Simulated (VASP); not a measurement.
Input of a VASP 6.6.1 run:

INCAR

```
  PREC = Accurate
  ENCUT = 520
  EDIFF = 1E-6
  ISMEAR = 0
  SIGMA = 0.02
  LREAL = False
  LASPH = True
  NELM = 120
  ALGO = Normal
  ISIF = 2
  LWAVE = False
  LCHARG = False
  LDIPOL = True
  IDIPOL = 3
  DIPOL = 0.5 0.5 0.500
  GGA = PE
  IVDW = 12
  NBANDS = 16
  GGA_COMPAT = False
  NELMDL = -8
```

The input KPOINTS:

```
regular mesh
0
Gamma
  9 9 1
```

The input POSCAR:

```
ZnO
1.0
    3.3170000000      0.0000000000      0.0000000000
   -1.6585000000      2.8726062643      0.0000000000
    0.0000000000      0.0000000000     28.0000000000
Zn O
1 1
Direct
    0.3333333333      0.6666666667      0.5127500000
    0.6666666667      0.3333333333      0.4872500000
```

Potentials or basis: VASP PAW PBE potentials, release 64 (Zn, O).

Run with:

```bash
$ cat potpaw_PBE.64/Zn/POTCAR potpaw_PBE.64/O/POTCAR > POTCAR
$ mpirun -np 1 vasp_std > vasp.out
```

What does it give for the band gap on the k mesh?

1.10 eV.

Estimate the dispersion energy per atom.

-0.078 eV.

Predict the largest force.

2.760 eV/Å.

Forces in eV/Å, atoms in the order of the input:
```
Zn   0.000  0.000 -2.760
O    0.000  0.000  2.760
```

Timing: the PBE+D3(BJ) single point behind this (2 atoms in its input) took 2.5 min on one MPI rank of Intel Xeon 8481C. The host was shared, so the time is rough.
